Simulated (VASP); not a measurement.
Write the native input for VASP 6.6.1 that does the following.

```yaml
Task: single point
Functional: PBE
Dispersion: D3(BJ)
Potentials_or_basis: VASP PAW PBE potentials, release 64 (Pt, S)
Cutoff: 400 eV
k_mesh: 9 × 9 × 1
Occupations: gaussian, width 0.02 eV
Spin: no spin polarisation
Hubbard_terms: Pt d U = 5.0 eV
Dipole_correction: yes
Further_INCAR_settings: ALGO = Normal; EDIFF = 1e-06; NBANDS = 18; NELMDL = -8
```

The structure of PtS2 lies in POSCAR:

```
PtS2
1.0
    3.5413052833      0.0000000000      0.0000000000
   -1.7706526417      3.0668603379      0.0000000000
    0.0000000000      0.0000000000     32.0000000000
Pt S
1 2
Direct
    0.0000000000      0.0000000000      0.5000000000
    0.3333333333      0.6666666667      0.5388105915
    0.6666666667      0.3333333333      0.4611894085
```

The input as run:

INCAR

```
PREC = Accurate
ENCUT = 400
EDIFF = 1E-6
ISMEAR = 0
SIGMA = 0.02
LREAL = F
LASPH = T
NELM = 200
ALGO = Normal
ISIF = 2
LWAVE = F
LCHARG = F
LMAXMIX = 4
LDAU = T
LDAUTYPE = 2
LDAUL = 2 -1
LDAUU = 5 0
LDAUJ = 0 0
LDAUPRINT = 1
LDIPOL = T
IDIPOL = 3
DIPOL = 0.5 0.5 0.500
GGA = PE
IVDW = 12
NBANDS = 18
GGA_COMPAT = F
NELMDL = -8
```

KPOINTS

```
Automatic mesh
0
Gamma
  9 9 1
```

Potentials or basis: VASP PAW PBE potentials, release 64 (Pt, S).

Run with:

```bash
$ cat potpaw_PBE.64/Pt/POTCAR potpaw_PBE.64/S/POTCAR > POTCAR
$ mpirun -np 1 vasp_std > vasp.out
```

It gave:

```json
{"Largest force": "0.266 eV/Å", "Band gap on the k mesh": "1.85 eV, indirect (least direct gap 1.93 eV)", "Dispersion energy per atom": "-0.276 eV"}
```

Caveat: spin-orbit coupling is left out, which moves the levels of the heavy elements.

Run time: 71 s on 1 thread of Intel(R) Xeon(R) Platinum 8488C (Sapphire Rapids), on a shared host, peak memory 0.35 GiB.
